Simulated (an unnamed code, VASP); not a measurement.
**One calculation of CdS, two programs**

```
Cd S
1.0
     4.14483    0.00000    0.00000
    -2.07241    3.58952    0.00000
     0.00000    0.00000    6.86877
Cd S
2 2
Direct
  0.33333 0.66667 0.00224
  0.66667 0.33333 0.50224
  0.33333 0.66667 0.37476
  0.66667 0.33333 0.87476
```

Change from the starting cell: strained cell.

Alike in both runs: functional r2SCAN; k mesh 6 × 6 × 4; occupations gaussian, width 0.02 eV; no spin polarisation.

The unnamed code relaxed the structure, and its values are those at the end. VASP's run is a single point on that final structure, the one shown.

|  | VASP | unnamed code |
| --- | --- | --- |
| version | VASP 6.6.1 | unnamed code |
| potentials or method | VASP PAW PBE potentials, release 64 (Cd, S) | scalar-relativistic, plane waves, PAW |
| plane-wave cutoff (eV) | 550 | 500 |
| valence electrons in the cell | 36 | 52 |

VASP gave:

```
gap on the k mesh at the Fermi level (eV) : 1.57
least direct gap on the mesh (eV)         : 1.57
pressure (GPa)                            : -0.1
```

Which values does the unnamed code return?

gap on the k mesh at the Fermi level (eV): 1.57; least direct gap on the mesh (eV): 1.57; pressure (GPa): -0.3.

VASP's potentials were made for PBE, not for r2SCAN. With one functional, cell and mesh, what is left measures potentials, basis and numerics. VASP's potentials hold 36 valence electrons a cell and the unnamed code's 52, so a difference there can come from the potentials and not from the codes. The unnamed code's warnings: stress scf threshold loose.

Cost of the runs:

- unnamed code: 13 s of wall time on 4 threads of an Intel Xeon Platinum 8259CL (Skylake/Cascade Lake), started by `dft run input.yaml --threads 4 --pin off --max-ram 10240MiB --backend cpu --events-out ev --progress --plain --runs-dir out`.

Each time is that of a single run on a host shared with other jobs, which can slow it. The unnamed code's time covers its whole relaxation, of 2 steps. The unnamed code was a development build.
